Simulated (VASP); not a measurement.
# MgSe (Fm-3m) in VASP: further runs

The runs below take MgSe through single point, with r2SCANh, HSE06.

Everything below comes from runs of VASP 6.6.1. Logs are shortened: lines on timing, memory, paths and dates and some standing lists are left out, and cuts for length are marked.

## Step 1: The cell of the first run

It takes space group Fm-3m (No. 225, cubic). The conventional cell has a = 5.473 Å, b = 5.473 Å, c = 5.473 Å, α = 90.00°, β = 90.00°, γ = 90.00°. Mg (site symmetry m-3m) has 6 Se at 2.74 Å within 3.6 Å. Se (site symmetry m-3m) has 6 Mg at 2.74 Å within 3.6 Å.

## Step 2: Single point, r2SCANh

Input file POSCAR:

```
MgSe
1.0
    0.0000000000      2.7362727707      2.7362727707
    2.7362727707      0.0000000000      2.7362727707
    2.7362727707      2.7362727707      0.0000000000
Mg Se
1 1
Direct
    0.0000000000      0.0000000000      0.0000000000
    0.5000000000      0.5000000000      0.5000000000
```

Input file INCAR.step1:

```
PREC = Accurate
ENCUT = 580
EDIFF = 1E-5
ISMEAR = 0
SIGMA = 0.01
LREAL = F
LASPH = T
NELM = 120
ALGO = Normal
ISIF = 2
LWAVE = T
NBANDS = 11
GGA = PE
GGA_COMPAT = F
```

Input file INCAR.step2:

```
PREC = Accurate
ENCUT = 580
EDIFF = 1E-6
ISMEAR = 0
SIGMA = 0.01
LREAL = F
LASPH = T
NELM = 120
ALGO = Normal
ISIF = 2
LWAVE = F
LCHARG = T
METAGGA = R2SCAN
LHFCALC = T
AEXX = 0.1
LMIXTAU = T
PRECFOCK = Normal
LELF = T
LVHAR = T
NBANDS = 11
ISTART = 1
GGA_COMPAT = F
```

Input file KPOINTS:

```
Automatic mesh
0
Gamma
  6 6 6
```

Potentials or basis: VASP PAW PBE potentials, release 64 (Mg, Se).

Started as:

```console
> cat potpaw_PBE.64/Mg/POTCAR potpaw_PBE.64/Se/POTCAR > POTCAR
> cp INCAR.step1 INCAR
> mpirun -np 1 vasp_std > vasp.out
> cp INCAR.step2 INCAR
> mpirun -np 1 vasp_std > vasp.out
```

OUTCAR:

```text
PREC = Accurate
   ENCUT = 580
   EDIFF = 1E-6
   ISMEAR = 0
   LREAL = F
   LASPH = T
   NELM = 120
   ISIF = 2
   METAGGA = R2SCAN
   LHFCALC = T
   AEXX = 0.1
   PRECFOCK = Normal
   ISTART = 1

 ion  position               nearest neighbor table
   1  0.000  0.000  0.000-   2 2.74   2 2.74   2 2.74   2 2.74   2 2.74   2 2.74
   2  0.500  0.500  0.500-   1 2.74   1 2.74   1 2.74   1 2.74   1 2.74   1 2.74

  LATTYP: Found a face centered cubic cell.
 ALAT       =     5.4725455414

  Lattice vectors:

 A1 = (   0.0000000000,   2.7362727707,   2.7362727707)
 A2 = (   2.7362727707,   0.0000000000,   2.7362727707)
 A3 = (   2.7362727707,   2.7362727707,   0.0000000000)

Analysis of symmetry for initial positions (statically):
=====================================================================
 Subroutine PRICEL returns:
 Original cell was already a primitive cell.

 Routine SETGRP: Setting up the symmetry group for a
 face centered cubic supercell.

 Subroutine GETGRP returns: Found 48 space group operations
 (whereof 48 operations were pure point group operations)
 out of a pool of 48 trial point group operations.

The static configuration has the point symmetry O_h .

Analysis of symmetry for dynamics (positions and initial velocities):
=====================================================================
 Subroutine PRICEL returns:
 Original cell was already a primitive cell.

 Routine SETGRP: Setting up the symmetry group for a
 face centered cubic supercell.

 Subroutine GETGRP returns: Found 48 space group operations
 (whereof 48 operations were pure point group operations)
 out of a pool of 48 trial point group operations.

The dynamic configuration has the point symmetry O_h .

 Subroutine INISYM returns: Found 48 space group operations
 (whereof 48 operations are pure point group operations),
 and found     1 'primitive' translations

----------------------------------------------------------------------------------------

                                     Primitive cell

  volume of cell :      40.9740

  direct lattice vectors                    reciprocal lattice vectors
     0.000000000  2.736272771  2.736272771    -0.182730320  0.182730320  0.182730320
     2.736272771  0.000000000  2.736272771     0.182730320 -0.182730320  0.182730320
     2.736272771  2.736272771  0.000000000     0.182730320  0.182730320 -0.182730320

[... 88 lines left out ...]
   EFERMI =   0.00;   METHOD = LEGACY
   ISMEAR =     0;   SIGMA  =   0.01  broadening in eV -4-tet -1-fermi 0-gaus
   EFERMI_NEDOS =   21; number of points for ismear=-14 and -15
   IALGO  =     38    algorithm
   IMIX   =      1    mixing-type and parameters
     AMIX     =   0.40;   BMIX     =  1.00
     AMIX_MAG =   1.60;   BMIX_MAG =  1.00
  volume/ion in A,a.u.               =      20.49       138.25
  Fermi-wavevector in a.u.,A,eV,Ry     =   0.949734  1.794738 12.272389  0.901995
  Thomas-Fermi vector in A             =   2.078045
   LORBIT       =      0    0 simple, 1 ext, 2 COOP (PROOUT), +10 PAW based schemes
   METAGGA = R2SCAN    functional components
   LHFCALC =     T    Hartree Fock is set to
   PRECFOCK=normal    Normal, Fast or Accurate (Low or Medium for compatibility)
   ENCUT4O =  -1.0   cutoff for four orbital integrals eV
   NKREDX  =     1    reduce k-point grid by
   NKREDY  =     1    reduce k-point grid by
   NKREDZ  =     1    reduce k-point grid by
   AEXX    =    0.1000 exact exchange contribution
   HFSCREEN=    0.0000 screening length (either q_TF or 0.3 A-1)
   HFSCREENC=   0.0000 screening length for correlation (either q_TF or 0.3 A-1)
   ENCUTFOCK=  -1.0 apply spherical cutoff to Coloumb kernel
   IVDW    =     0    specifies the selected vdW correction
   LEPSILON=     F    determine dielectric tensor
   LRPA    =     F    only Hartree local field effects (RPA)
 non-spin polarized calculation
 Gauss-broadening in eV      SIGMA  =   0.01
  energy-cutoff  :      580.00
  volume of cell :       40.97
 maximum number of plane-waves:      1315
  NGX = 24; NGY = 24; NGZ = 24

 number of electron       8.0000000 magnetization

 Free energy of the ion-electron system (eV)
  ---------------------------------------------------
  ext. energy  EPLUGINS =         0.00000000
  ---------------------------------------------------
  free energy    TOTEN  =       -20.75609660 eV

  energy without entropy =      -20.75609660  energy(sigma->0) =      -20.75609660

 E-fermi :   2.5819     XC(G=0):  -8.9541

 val. band max:        2.5323355719   @ k =   0.0000   0.0000   0.0000
 cond. band min:       5.4981486129   @ k =   0.5000   0.5000   0.0000
 fundamental gap:      2.9658130411
 Fermi energy:         2.5818692379

 k-point     1 :       0.0000    0.0000    0.0000
  band No.  band energies     occupation
      1     -11.2398      2.00000
      2       2.5323      2.00000
      3       2.5323      2.00000
      4       2.5323      2.00000
      5       6.4632      0.00000
      6      11.1722      0.00000
      7      11.1722      0.00000
      8      11.1722      0.00000
      9      13.7704      0.00000
     10      13.7704      0.00000
     11      15.0762      0.00000
[... 197 lines left out ...]
 k-point    16 :      -0.3333    0.5000    0.1667
  band No.  band energies     occupation
      1      -9.6935      2.00000
      2      -1.4367      2.00000
      3      -0.2305      2.00000
      4       0.1234      2.00000
      5       7.2724      0.00000
      6       9.5285      0.00000
      7      12.1065      0.00000
      8      13.4262      0.00000
      9      16.8391      0.00000
     10      18.1364      0.00000
     11      18.7134      0.00000

------------------------ aborting loop because EDIFF is reached ----------------------------------------

  FORCE on cell =-STRESS in cart. coord.  units (eV):
  Direction    XX          YY          ZZ          XY          YZ          ZX
  --------------------------------------------------------------------------------------
  -------------------------------------------------------------------------------------
  Total       -0.1699112     -0.1699112     -0.1699112      0.0000000      0.0000000     -0.0000000
  in kB       -6.6439191     -6.6439191     -6.6439191      0.0000000      0.0000000     -0.0000000
  external PRESSURE =      -6.6439191 kB  Pullay stress =       0.0000000 kB

 VOLUME and BASIS-vectors are now :
 -----------------------------------------------------------------------------
  energy-cutoff  :      580.00
  volume of cell :       40.97
      direct lattice vectors                 reciprocal lattice vectors
     0.000000000  2.736272771  2.736272771    -0.182730320  0.182730320  0.182730320
     2.736272771  0.000000000  2.736272771     0.182730320 -0.182730320  0.182730320
     2.736272771  2.736272771  0.000000000     0.182730320  0.182730320 -0.182730320

 POSITION                                       TOTAL-FORCE (eV/Angst)
 -----------------------------------------------------------------------------------
      0.00000      0.00000      0.00000         0.000000      0.000000      0.000000
      2.73627      2.73627      2.73627         0.000000      0.000000      0.000000
 -----------------------------------------------------------------------------------
    total drift:                               -0.000000     -0.000000     -0.000000

  FREE ENERGIE OF THE ION-ELECTRON SYSTEM (eV)
  ---------------------------------------------------
  free  energy   TOTEN  =       -20.7560966026 eV

  energy  without entropy=      -20.7560966026  energy(sigma->0) =      -20.75609660
```

OUTCAR.step1:

```text
PREC = Accurate
   ENCUT = 580
   EDIFF = 1E-5
   ISMEAR = 0
   LREAL = F
   LASPH = T
[... 433 lines left out ...]
 -----------------------------------------------------------------------------------
      0.00000      0.00000      0.00000         0.000000      0.000000     -0.000000
      2.73627      2.73627      2.73627        -0.000000     -0.000000      0.000000
 -----------------------------------------------------------------------------------
    total drift:                               -0.000000     -0.000000      0.000000

  FREE ENERGIE OF THE ION-ELECTRON SYSTEM (eV)
  ---------------------------------------------------
  free  energy   TOTEN  =        -7.4832339485 eV

  energy  without entropy=       -7.4832339485  energy(sigma->0) =       -7.48323395
```

OSZICAR.step1:

```text
N       E                     dE             d eps       ncg     rms          rms(c)
DAV:   1     0.254597042232E+02    0.25460E+02   -0.35418E+03   352   0.631E+02
DAV:   2    -0.614909451368E+01   -0.31609E+02   -0.29815E+02   441   0.101E+02
DAV:   3    -0.778128179635E+01   -0.16322E+01   -0.16301E+01   426   0.241E+01
DAV:   4    -0.778954355104E+01   -0.82618E-02   -0.82613E-02   411   0.200E+00
DAV:   5    -0.778959104142E+01   -0.47490E-04   -0.47490E-04   417   0.158E-01    0.297E+00
DAV:   6    -0.752694512997E+01    0.26265E+00   -0.46011E-01   373   0.254E+00    0.187E+00
DAV:   7    -0.748371450274E+01    0.43231E-01   -0.20981E-01   406   0.184E+00    0.940E-01
DAV:   8    -0.748331701619E+01    0.39749E-03   -0.10222E-02   382   0.536E-01    0.253E-01
DAV:   9    -0.748322420085E+01    0.92815E-04   -0.29011E-04   415   0.918E-02    0.117E-01
DAV:  10    -0.748323668478E+01   -0.12484E-04   -0.12325E-04   370   0.484E-02    0.223E-02
DAV:  11    -0.748323394852E+01    0.27363E-05   -0.17452E-05   322   0.168E-02
   1 F= -.74832339E+01 E0= -.74832339E+01  d E =-.141957E-68
```

Wall time 18 min (1 thread of Oxide Virtual Turin-like, shared host); peak memory 0.16 GiB.

What came out:

```yaml
Free_energy: -20.7561 eV
Pressure: -0.7 GPa
Band_gap_on_the_k_mesh: 2.97 eV (least direct gap 3.93 eV)
```

Levels at points of the mesh, in eV from the valence-band top:
```tsv
k point	band 1	band 2	band 3	band 4	band 5	band 6	band 7	band 8
(0.00, 0.00, 0.00)	-13.77	0.00	0.00	0.00	3.93	8.64	8.64	8.64
(0.50, 0.00, 0.00)	-12.60	-5.10	-0.62	-0.62	5.04	7.31	7.31	10.23
(0.50, 0.50, 0.00)	-12.25	-4.43	-1.86	-1.86	2.97	5.10	13.42	13.87
```

Caveat: the PAW data sets were made with another functional, which shifts forces and pressure a little. A k mesh can miss the band edges.

## Step 3: Single point, HSE06, non-collinear spin, zero start, spin-orbit coupling

POSCAR is that of step 2.

Input file INCAR.step1:

```
PREC = Accurate ; ENCUT = 520
EDIFF = 1E-5 ; ISMEAR = 0
SIGMA = 0.01 ; LREAL = False
LASPH = True ; NELM = 200
ALGO = Normal ; ISIF = 2
LWAVE = True ; LCHARG = False
MAGMOM = 0 0 0 0 0 0 ; LORBIT = 11
LSORBIT = True ; GGA_COMPAT = False
LORBMOM = True ; NBANDS = 20
GGA = PE
```

Input file INCAR.step2:

```
PREC = Accurate ; ENCUT = 520
EDIFF = 1E-6 ; ISMEAR = 0
SIGMA = 0.01 ; LREAL = False
LASPH = True ; NELM = 200
ALGO = Normal ; ISIF = 2
LWAVE = False ; LCHARG = False
MAGMOM = 0 0 0 0 0 0 ; LORBIT = 11
LSORBIT = True ; GGA_COMPAT = False
LORBMOM = True ; GGA = PE
LHFCALC = True ; HFSCREEN = 0.2079
PRECFOCK = Normal ; NBANDS = 20
ISTART = 1
```

Input file KPOINTS:

```
Automatic mesh
0
Gamma
  4 4 4
```

Potentials or basis: VASP PAW PBE potentials, release 64 (Mg, Se).

Started as:

```console
> cat potpaw_PBE.64/Mg/POTCAR potpaw_PBE.64/Se/POTCAR > POTCAR
> cp INCAR.step1 INCAR
> mpirun -np 1 vasp_ncl > vasp.out
> cp INCAR.step2 INCAR
> mpirun -np 1 vasp_ncl > vasp.out
```

Run time: 14 min. Hardware: 1 thread of Oxide Virtual Turin-like, shared host; peak memory 0.35 GiB.

The run converged. Its results:

| Property | Result |
| --- | --- |
| Free energy | -8.7261 eV |
| Pressure | -0.2 GPa |
| Net moment | 0.00 μB per cell |
| Valence electrons inside the program's atomic spheres | Mg 0.28; Se 4.02 |

Moments on the atoms (μB; x, y, z):
```
Mg  0.00 0.00 0.00
Se  0.00 0.00 0.00
```

Caveat: the k points lie up to 0.50 Å⁻¹ apart; the PAW data sets were made with another functional, which shifts forces and pressure a little.
